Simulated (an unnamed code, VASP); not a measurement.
# Two plane-wave programs on PC4

```xyz
5
Lattice="-3.2072 3.2072 1.2274 3.2072 -3.2072 1.2274 3.2072 3.2072 -1.2274" Properties=species:S:1:pos:R:3 pbc="T T T"
P     0.0000    0.0000    0.0000
C     1.3749    5.0394    0.0000
C     1.8322   -1.8322    1.2274
C     1.3750    1.3749    0.0000
C     1.8322    1.8322    1.2274
```

Change from the starting cell: species swapped into the VAu4 type (I4/m, No. 87).

Alike in both runs: functional PBE; k mesh 6 × 6 × 6; occupations gaussian, width 0.1 eV; no spin polarisation.

The unnamed code relaxed the structure, and its values are those at the end. VASP's run is a single point on that final structure, the one shown.

```csv
,VASP,unnamed code
version,VASP 6.6.1,unnamed code
potentials or method,"VASP PAW PBE potentials, release 64 (P, C)","scalar-relativistic, plane waves, PAW"
plane-wave cutoff (eV),520,420
valence electrons in the cell,21,21
```

The unnamed code gave:

```
gap on the k mesh at the Fermi level (eV) : none
pressure (GPa)                            : 0.0
rms of the force components (eV/Å)        : 0.000
```

Estimate VASP's values.

gap on the k mesh at the Fermi level (eV): none; pressure (GPa): 0.1; rms of the force components (eV/Å): 0.023.

A gap of «none» marks a metal or a gap that the smearing closes.

The k mesh is coarse, so the values compare programs but aren't converged.

Time and hardware:

|  | unnamed code | VASP |
| --- | --- | --- |
| wall time | 136 s | not given |
| run on | 1 thread | 1 core |
| processor | Intel Xeon at 2.5 GHz (Skylake/Cascade Lake) | Intel Xeon Platinum 8488C (Sapphire Rapids) |
| launch command | `dft run input.yaml --threads 1 --pin off --max-ram 2560MiB --backend cpu --events-out ev --progress --plain --runs-dir out` | `mpirun -np 1 vasp_std > vasp.out` |

Each run was timed once on a shared host, so it is rough. The unnamed code's time covers its whole relaxation, of 26 steps. The unnamed code was a development build. These times show the scale of the cost.
